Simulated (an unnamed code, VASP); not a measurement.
## HfN in VASP and in the unnamed code

INCAR

```
SYSTEM = HfN
ALGO = Normal
EDIFF = 1E-6
ENCUT = 600
GGA = PS
GGA_COMPAT = .False.
ISIF = 2
ISMEAR = 0
LASPH = .True.
LCHARG = .True.
LELF = .True.
LREAL = .False.
LVHAR = .True.
LWAVE = .False.
NBANDS = 14
NELM = 120
PREC = Accurate
SIGMA = 0.15
```

Contents of KPOINTS:

```
k-points
0
Gamma
  18 18 18
  0 0 0
```

The input POSCAR:

```
HfN
1.0
    0.0000000000      2.2590000000      2.1912300000
    2.2590000000      0.0000000000      2.1912300000
    2.2590000000      2.2590000000      0.0000000000
Hf N
1 1
Direct
    0.0000000000      0.0000000000      0.0000000000
    0.5000000000      0.5000000000      0.5000000000
```

Input for the unnamed code:

```yaml
crystal:
  lattice:
    - [0.0, 2.259, 2.19123]
    - [2.259, 0.0, 2.19123]
    - [2.259, 2.259, 0.0]
  atoms:
    - { symbol: Hf, position: [0.0, 0.0, 0.0] }
    - { symbol: "N", position: [0.5, 0.5, 0.5] }
basis:
  ecutwfc: 420
kpoints:
  mp_grid: { grid: [18, 18, 18] }
hamiltonian:
  xc: pbesol
scf:
  occupations: { method: gaussian, width: 0.15 }
output:
  forces: true
  stress: true
  eigenvalues: true
```

Change from the starting cell: strain +0.000 along x and y, -0.030 along z, atoms carried along.

Alike in both runs: task single point; functional PBEsol; k mesh 18 × 18 × 18; occupations gaussian, width 0.15 eV; no spin polarisation.

```csv
,VASP,unnamed code
version,VASP 6.6.1,unnamed code
potentials or method,"VASP PAW PBE potentials, release 64 (Hf_pv, N)","scalar-relativistic, plane waves, PAW"
plane-wave cutoff (eV),600,420
valence electrons in the cell,15,31
```

The unnamed code gave:

- gap on the k mesh at the Fermi level (eV): none
- pressure (GPa): 6.4
- traceless stress, the component that is largest in VASP (GPa): 11.87

Q: What did VASP give for the same quantities?

A: gap on the k mesh at the Fermi level (eV): none; pressure (GPa): 4.1; traceless stress, the component that is largest in VASP (GPa): 11.83.

VASP's potentials were made for PBE, not for PBEsol. A gap of «none» marks a metal or a gap that the smearing closes. With one functional, cell and mesh, what is left measures potentials, basis and numerics. VASP's potentials hold 15 valence electrons a cell and the unnamed code's 31, so a difference there can come from the potentials and not from the codes.

Spin-orbit coupling is off throughout.
